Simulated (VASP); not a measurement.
# CdH6 (Pm-3m) in VASP: a series of runs

Runs on CdH6. Level: PBE. Tasks: single point.

Program: VASP 6.6.1. These are calculated values, not measurements. Logs are shortened: lines on timing, memory, paths and dates and some standing lists are left out, and cuts for length are marked.

### 1 The cell of the first run

Symmetry: Pm-3m, No. 221, cubic system. The conventional cell has a = 5.285 Å, b = 5.285 Å, c = 5.285 Å, α = 90.00°, β = 90.00°, γ = 90.00°. Within 4.9 Å of Cd (site symmetry m-3m) lie 24 H at 3.76 Å. H (site symmetry 4mm) has 1 H at 0.75 Å within 1.0 Å.

The cell was generated, and may not be a known phase.

### 2 Single point, PBE

Contents of INCAR:

```
PREC = Accurate
ENCUT = 500
EDIFF = 1E-6
ISMEAR = 0
SIGMA = 0.1
LREAL = F
LASPH = T
NELM = 120
ALGO = Normal
ISIF = 2
LWAVE = F
LCHARG = F
GGA = PE
NBANDS = 18
GGA_COMPAT = F
```

Contents of KPOINTS:

```
regular mesh
0
Gamma
  4 4 4
```

Contents of POSCAR:

```
CdH6
1.0
    5.2850016273      0.0000000000      0.0000000000
    0.0000000000      5.2850016273      0.0000000000
    0.0000000000      0.0000000000      5.2850016273
Cd H
1 6
Direct
    0.0000000000      0.0000000000      0.0000000000
    0.9289947886      0.5000000000      0.5000000000
    0.0710052114      0.5000000000      0.5000000000
    0.5000000000      0.5000000000      0.9289947886
    0.5000000000      0.5000000000      0.0710052114
    0.5000000000      0.0710052114      0.5000000000
    0.5000000000      0.9289947886      0.5000000000
```

Potentials or basis: VASP PAW PBE potentials, release 64 (Cd, H).

Run with:

```console
$ cat potpaw_PBE.64/Cd/POTCAR potpaw_PBE.64/H/POTCAR > POTCAR
$ mpirun -np 1 vasp_std > vasp.out
```

OUTCAR:

```text
PREC = Accurate
   ENCUT = 500
   EDIFF = 1E-6
   ISMEAR = 0
   LREAL = F
   LASPH = T
   NELM = 120
   ISIF = 2
   GGA = PE

 ion  position               nearest neighbor table
   1  0.000  0.000  0.000-
   2  0.929  0.500  0.500-   3 0.75
   3  0.071  0.500  0.500-   2 0.75
   4  0.500  0.500  0.929-   5 0.75
   5  0.500  0.500  0.071-   4 0.75
   6  0.500  0.071  0.500-   7 0.75
   7  0.500  0.929  0.500-   6 0.75

  LATTYP: Found a simple cubic cell.
 ALAT       =     5.2850016273

  Lattice vectors:

 A1 = (   5.2850016273,   0.0000000000,   0.0000000000)
 A2 = (   0.0000000000,   5.2850016273,   0.0000000000)
 A3 = (   0.0000000000,   0.0000000000,   5.2850016273)

Analysis of symmetry for initial positions (statically):
=====================================================================
 Subroutine PRICEL returns:
 Original cell was already a primitive cell.

 Routine SETGRP: Setting up the symmetry group for a
 simple cubic supercell.

 Subroutine GETGRP returns: Found 48 space group operations
 (whereof 48 operations were pure point group operations)
 out of a pool of 48 trial point group operations.

The static configuration has the point symmetry O_h .

Analysis of symmetry for dynamics (positions and initial velocities):
=====================================================================
 Subroutine PRICEL returns:
 Original cell was already a primitive cell.

 Routine SETGRP: Setting up the symmetry group for a
 simple cubic supercell.

 Subroutine GETGRP returns: Found 48 space group operations
 (whereof 48 operations were pure point group operations)
 out of a pool of 48 trial point group operations.

The dynamic configuration has the point symmetry O_h .

 Subroutine INISYM returns: Found 48 space group operations
 (whereof 48 operations are pure point group operations),
 and found     1 'primitive' translations

----------------------------------------------------------------------------------------

                                     Primitive cell

  volume of cell :     147.6167

  direct lattice vectors                    reciprocal lattice vectors
     5.285001627  0.000000000  0.000000000     0.189214700  0.000000000  0.000000000
     0.000000000  5.285001627  0.000000000     0.000000000  0.189214700  0.000000000
     0.000000000  0.000000000  5.285001627     0.000000000  0.000000000  0.189214700

  length of vectors
     5.285001627  5.285001627  5.285001627     0.189214700  0.189214700  0.189214700

  position of ions in fractional coordinates (direct lattice)
     0.000000000  0.000000000  0.000000000
     0.928994789  0.500000000  0.500000000
     0.071005211  0.500000000  0.500000000
     0.500000000  0.500000000  0.928994789
     0.500000000  0.500000000  0.071005211
     0.500000000  0.071005211  0.500000000
     0.500000000  0.928994789  0.500000000

  ion indices of the primitive-cell ions
   primitive index   ion index
                 1           1
                 2           2
                 3           3
                 4           4
                 5           5
                 6           6
                 7           7

----------------------------------------------------------------------------------------

 KPOINTS: regular mesh

Automatic generation of k-mesh.
 Grid dimensions read from file:
 generate k-points for:    4    4    4

 Generating k-lattice:

  Cartesian coordinates                     Fractional coordinates (reciprocal lattice)
     0.047303675  0.000000000  0.000000000     0.250000000  0.000000000  0.000000000
     0.000000000  0.047303675  0.000000000     0.000000000  0.250000000  0.000000000
     0.000000000  0.000000000  0.047303675     0.000000000  0.000000000  0.250000000

  Length of vectors
     0.047303675  0.047303675  0.047303675

  Shift w.r.t. Gamma in fractional coordinates (k-lattice)
     0.000000000  0.000000000  0.000000000

 Subroutine IBZKPT returns following result:
 ===========================================

 Found     10 irreducible k-points:

 Following reciprocal coordinates:
            Coordinates               Weight
  0.000000  0.000000  0.000000      1.000000
  0.250000  0.000000  0.000000      6.000000
  0.500000  0.000000  0.000000      3.000000
  0.250000  0.250000  0.000000     12.000000
  0.500000  0.250000  0.000000     12.000000
  0.500000  0.500000  0.000000      3.000000
  0.250000  0.250000  0.250000      8.000000
  0.500000  0.250000  0.250000     12.000000
  0.500000  0.500000  0.250000      6.000000
  0.500000  0.500000  0.500000      1.000000
   k-points           NKPTS =     10   k-points in BZ     NKDIM =     10   number of bands    NBANDS=     18
   number of dos      NEDOS =    301   number of ions     NIONS =      7
   total plane-waves  NPLWV =  64000
   dimension x,y,z NGX =    40 NGY =   40 NGZ =   40
   dimension x,y,z NGXF=    80 NGYF=   80 NGZF=   80
   ions per type =               1   6
   NGX,Y,Z   is equivalent  to a cutoff of  12.58, 12.58, 12.58 a.u.
   NGXF,Y,Z  is equivalent  to a cutoff of  25.16, 25.16, 25.16 a.u.
 SYSTEM =  unknown system
   PREC   = accura    normal or accurate (medium, high low for compatibility)
   ISTART =      0    job   : 0-new  1-cont  2-samecut
   ICHARG =      2    charge: 1-file 2-atom 10-const
   ISPIN  =      1    spin polarized calculation?
   LNONCOLLINEAR =      F non collinear calculations
   LSORBIT =      F    spin-orbit coupling
   LASPH  =      T    aspherical Exc in radial PAW
   ENCUT  =  500.0 eV  36.75 Ry    6.06 a.u.   9.64  9.64  9.64*2*pi/ulx,y,z
   NELM   =    120;   NELMIN=  2; NELMDL= -5     # of ELM steps
   EDIFF  = 0.1E-05   stopping-criterion for ELM
   LREAL  =      F    real-space projection
   EDIFFG = 0.1E-04   stopping-criterion for IOM
   NSW    =      0    number of steps for IOM
   IBRION =     -1    ionic relax: 0-MD 1-quasi-New 2-CG
   NFREE  =      0    steps in history (QN), initial steepest desc. (CG)
   ISIF   =      2    stress and relaxation
   ISYM   =      2    0-nonsym 1-usesym 2-fastsym
   POTIM  = 0.5000    time-step for ionic-motion
   TEBEG  =    0.0;   TEEND  =   0.0 temperature during run
   PSTRESS=    0.0 pullay stress
   NELECT =      18.0000    total number of electrons
   NUPDOWN=      -1.0000    fix difference up-down
   EMIN   =  10.00;   EMAX   =-10.00  energy-range for DOS
   EFERMI =   0.00;   METHOD = LEGACY
   ISMEAR =     0;   SIGMA  =   0.10  broadening in eV -4-tet -1-fermi 0-gaus
   EFERMI_NEDOS =   21; number of points for ismear=-14 and -15
   IALGO  =     38    algorithm
   IMIX   =      4    mixing-type and parameters
     AMIX     =   0.40;   BMIX     =  1.00
     AMIX_MAG =   1.60;   BMIX_MAG =  1.00
  volume/ion in A,a.u.               =      21.09       142.31
  Fermi-wavevector in a.u.,A,eV,Ry     =   0.811809  1.534097  8.966700  0.659034
  Thomas-Fermi vector in A             =   1.921237
   LORBIT       =      0    0 simple, 1 ext, 2 COOP (PROOUT), +10 PAW based schemes
   GGA     = PE    functional components
   LHFCALC =     F    Hartree Fock is set to
   AEXX    =    0.0000 exact exchange contribution
   IVDW    =     0    specifies the selected vdW correction
   LEPSILON=     F    determine dielectric tensor
   LRPA    =     F    only Hartree local field effects (RPA)
 non-spin polarized calculation
 Gauss-broadening in eV      SIGMA  =   0.10
  energy-cutoff  :      500.00
  volume of cell :      147.62
 maximum number of plane-waves:      3840
 NGX is ok and might be reduce to    40

 number of electron      18.0000006 magnetization

 Free energy of the ion-electron system (eV)
  ---------------------------------------------------
  ext. energy  EPLUGINS =         0.00000000
  ---------------------------------------------------
  free energy    TOTEN  =       -20.31848844 eV

  energy without entropy =      -20.31848844  energy(sigma->0) =      -20.31848844

 E-fermi :  -2.9810     XC(G=0):  -5.4185

 val. band max:       -3.3923921243   @ k =   0.5000   0.5000   0.5000
 cond. band min:      -0.0624883347   @ k =   0.5000   0.5000   0.5000
 fundamental gap:      3.3299037896
 Fermi energy:        -2.9809886398

 k-point     1 :       0.0000    0.0000    0.0000
  band No.  band energies     occupation
      1      -9.8661      2.00000
      2      -9.8661      2.00000
      3      -9.8446      2.00000
      4      -9.8446      2.00000
      5      -9.8446      2.00000
      6      -9.4364      2.00000
[... 10 lines left out ...]
     17       5.2422      0.00000
     18       5.2422      0.00000

 k-point     2 :       0.2500    0.0000    0.0000
  band No.  band energies     occupation
      1      -9.8612      2.00000
      2      -9.8595      2.00000
      3      -9.8466      2.00000
      4      -9.8466      2.00000
      5      -9.8444      2.00000
      6      -9.3254      2.00000
[... 10 lines left out ...]
     17       4.9292      0.00000
     18       6.3245      0.00000

 k-point     3 :       0.5000    0.0000    0.0000
  band No.  band energies     occupation
      1      -9.8562      2.00000
      2      -9.8533      2.00000
      3      -9.8486      2.00000
      4      -9.8486      2.00000
      5      -9.8443      2.00000
      6      -9.1361      2.00000
[... 10 lines left out ...]
     17       4.9420      0.00000
     18       6.7755      0.00000

 k-point     4 :       0.2500    0.2500    0.0000
  band No.  band energies     occupation
      1      -9.8590      2.00000
      2      -9.8536      2.00000
      3      -9.8528      2.00000
      4      -9.8465      2.00000
      5      -9.8464      2.00000
      6      -9.2218      2.00000
[... 10 lines left out ...]
     17       5.2323      0.00000
     18       5.4241      0.00000

 k-point     5 :       0.5000    0.2500    0.0000
  band No.  band energies     occupation
      1      -9.8640      2.00000
      2      -9.8529      2.00000
      3      -9.8484      2.00000
      4      -9.8462      2.00000
      5      -9.8458      2.00000
      6      -9.0435      2.00000
[... 10 lines left out ...]
     17       5.6762      0.00000
     18       5.7555      0.00000

 k-point     6 :       0.5000    0.5000    0.0000
  band No.  band energies     occupation
      1      -9.8778      2.00000
      2      -9.8502      2.00000
      3      -9.8482      2.00000
      4      -9.8482      2.00000
      5      -9.8378      2.00000
      6      -8.8563      2.00000
[... 10 lines left out ...]
     17       4.8071      0.00000
     18       5.9465      0.00000

 k-point     7 :       0.2500    0.2500    0.2500
  band No.  band energies     occupation
      1      -9.8573      2.00000
      2      -9.8564      2.00000
      3      -9.8564      2.00000
      4      -9.8475      2.00000
      5      -9.8475      2.00000
      6      -9.1298      2.00000
[... 10 lines left out ...]
     17       6.0048      0.00000
     18       6.0048      0.00000

 k-point     8 :       0.5000    0.2500    0.2500
  band No.  band energies     occupation
      1      -9.8649      2.00000
      2      -9.8614      2.00000
      3      -9.8555      2.00000
      4      -9.8470      2.00000
      5      -9.8420      2.00000
      6      -8.9702      2.00000
[... 10 lines left out ...]
     17       5.9717      0.00000
     18       6.3029      0.00000

 k-point     9 :       0.5000    0.5000    0.2500
  band No.  band energies     occupation
      1      -9.8768      2.00000
      2      -9.8623      2.00000
      3      -9.8623      2.00000
      4      -9.8438      2.00000
      5      -9.8376      2.00000
      6      -8.8266      2.00000
[... 10 lines left out ...]
     17       5.9947      0.00000
     18       6.1035      0.00000

 k-point    10 :       0.5000    0.5000    0.5000
  band No.  band energies     occupation
      1      -9.8758      2.00000
      2      -9.8758      2.00000
      3      -9.8758      2.00000
      4      -9.8375      2.00000
      5      -9.8375      2.00000
      6      -8.7977      2.00000
[... 10 lines left out ...]
     17       6.0451      0.00000
     18       6.0451      0.00000

------------------------ aborting loop because EDIFF is reached ----------------------------------------

  FORCE on cell =-STRESS in cart. coord.  units (eV):
  Direction    XX          YY          ZZ          XY          YZ          ZX
  --------------------------------------------------------------------------------------
  -------------------------------------------------------------------------------------
  Total        0.1977619      0.1977619      0.1977619      0.0000000     -0.0000000      0.0000000
  in kB        2.1464356      2.1464356      2.1464356      0.0000000     -0.0000000      0.0000000
  external PRESSURE =       2.1464356 kB  Pullay stress =       0.0000000 kB

 VOLUME and BASIS-vectors are now :
 -----------------------------------------------------------------------------
  energy-cutoff  :      500.00
  volume of cell :      147.62
      direct lattice vectors                 reciprocal lattice vectors
     5.285001627  0.000000000  0.000000000     0.189214700  0.000000000  0.000000000
     0.000000000  5.285001627  0.000000000     0.000000000  0.189214700  0.000000000
     0.000000000  0.000000000  5.285001627     0.000000000  0.000000000  0.189214700

 POSITION                                       TOTAL-FORCE (eV/Angst)
 -----------------------------------------------------------------------------------
      0.00000      0.00000      0.00000        -0.000000     -0.000000     -0.000000
      4.90974      2.64250      2.64250         0.031726     -0.000000     -0.000000
      0.37526      2.64250      2.64250        -0.031726     -0.000000      0.000000
      2.64250      2.64250      4.90974         0.000000     -0.000000      0.031726
      2.64250      2.64250      0.37526        -0.000000     -0.000000     -0.031726
      2.64250      0.37526      2.64250        -0.000000     -0.031726      0.000000
      2.64250      4.90974      2.64250        -0.000000      0.031726     -0.000000
 -----------------------------------------------------------------------------------
    total drift:                               -0.000000      0.000000      0.000000

  FREE ENERGIE OF THE ION-ELECTRON SYSTEM (eV)
  ---------------------------------------------------
  free  energy   TOTEN  =       -20.3184884361 eV

  energy  without entropy=      -20.3184884361  energy(sigma->0) =      -20.31848844
```

It took 19 s on 1 thread of Intel Xeon 8481C, shared host; peak memory 0.24 GiB.

Results:

```yaml
Free_energy: -20.3185 eV
Pressure: 0.2 GPa
Largest_force: 0.032 eV/Å
Band_gap_on_the_k_mesh: 3.33 eV
```

Forces in eV/Å, atoms in the order of the input:
```
Cd   0.000  0.000  0.000
H    0.032  0.000  0.000
H   -0.032  0.000  0.000
H    0.000  0.000  0.032
H    0.000  0.000 -0.032
H    0.000 -0.032  0.000
H    0.000  0.032  0.000
```

A k mesh can miss the band edges.

### 3 Single point, PBE

This run uses another cell than the first one, of 9.83 Å³/atom.

Contents of INCAR:

```
ALGO = Normal
EDIFF = 1E-6
ENCUT = 500
GGA = PE
GGA_COMPAT = F
ISIF = 2
ISMEAR = 0
LASPH = T
LCHARG = F
LREAL = F
LWAVE = F
NBANDS = 18
NELM = 120
PREC = Accurate
SIGMA = 0.1
```

Contents of KPOINTS:

```
k-points
0
Gamma
  4 4 4
```

Contents of POSCAR:

```
CdH6
1.0
    4.0984519200      0.0000000000      0.0000000000
    0.0000000000      4.0984519200      0.0000000000
    0.0000000000      0.0000000000      4.0984519200
Cd H
1 6
Direct
    0.0000000000      0.0000000000      0.0000000000
    0.8011341100      0.5000000000      0.5000000000
    0.1988658900      0.5000000000      0.5000000000
    0.5000000000      0.5000000000      0.8011341100
    0.5000000000      0.5000000000      0.1988658900
    0.5000000000      0.1988658900      0.5000000000
    0.5000000000      0.8011341100      0.5000000000
```

Potentials or basis: VASP PAW PBE potentials, release 64 (Cd, H).

Run with:

```console
$ cat potpaw_PBE.64/Cd/POTCAR potpaw_PBE.64/H/POTCAR > POTCAR
$ mpirun -np 1 vasp_std > vasp.out
```

OUTCAR:

```text
EDIFF = 1E-6
   ENCUT = 500
   GGA = PE
   ISIF = 2
   ISMEAR = 0
   LASPH = T
   LREAL = F
   NELM = 120
   PREC = Accurate

 ion  position               nearest neighbor table
   1  0.000  0.000  0.000-
   2  0.801  0.500  0.500-
   3  0.199  0.500  0.500-
   4  0.500  0.500  0.801-
   5  0.500  0.500  0.199-
[... 403 lines left out ...]
  --------------------------------------------------------------------------------------
  -------------------------------------------------------------------------------------
  Total       -4.9705459     -4.9705459     -4.9705459      0.0000000      0.0000000     -0.0000000
  in kB     -115.6791622   -115.6791622   -115.6791622      0.0000000      0.0000000     -0.0000000
  external PRESSURE =    -115.6791622 kB  Pullay stress =       0.0000000 kB

 VOLUME and BASIS-vectors are now :
 -----------------------------------------------------------------------------
  energy-cutoff  :      500.00
  volume of cell :       68.84
      direct lattice vectors                 reciprocal lattice vectors
     4.098451920  0.000000000  0.000000000     0.243994567  0.000000000  0.000000000
     0.000000000  4.098451920  0.000000000     0.000000000  0.243994567  0.000000000
     0.000000000  0.000000000  4.098451920     0.000000000  0.000000000  0.243994567

 POSITION                                       TOTAL-FORCE (eV/Angst)
 -----------------------------------------------------------------------------------
      0.00000      0.00000      0.00000        -0.000000      0.000000      0.000000
      3.28341      2.04923      2.04923         1.347357      0.000000      0.000000
      0.81504      2.04923      2.04923        -1.347357     -0.000000      0.000000
      2.04923      2.04923      3.28341        -0.000000     -0.000000      1.347357
      2.04923      2.04923      0.81504        -0.000000      0.000000     -1.347357
      2.04923      0.81504      2.04923        -0.000000     -1.347357      0.000000
      2.04923      3.28341      2.04923        -0.000000      1.347357      0.000000
 -----------------------------------------------------------------------------------
    total drift:                                0.000000     -0.000000      0.000000

  FREE ENERGIE OF THE ION-ELECTRON SYSTEM (eV)
  ---------------------------------------------------
  free  energy   TOTEN  =       -13.0095918533 eV

  energy  without entropy=      -12.9851402659  energy(sigma->0) =      -12.99736606
```

Wall time 12 s (1 thread of Intel Xeon 8481C, shared host); peak memory 0.16 GiB.

What came out:

- Free energy: -13.0096 eV
- Pressure: -11.6 GPa
- Largest force: 1.347 eV/Å
- Band gap on the k mesh: zero (bands 9 and 10 overlap by 1.60 eV)

Forces on the atoms (eV/Å):
```
Cd   0.000  0.000  0.000
H    1.347  0.000  0.000
H   -1.347  0.000  0.000
H    0.000  0.000  1.347
H    0.000  0.000 -1.347
H    0.000 -1.347  0.000
H    0.000  1.347  0.000
```

Caveat: the k points lie up to 0.38 Å⁻¹ apart, too coarse for converged energies and pressures of a metal; forces of over 1 eV/Å act on the atoms, so gaps and moduli don't describe the material at rest.

The gap in the log of VASP goes by the Fermi energy; the results here count the filled bands.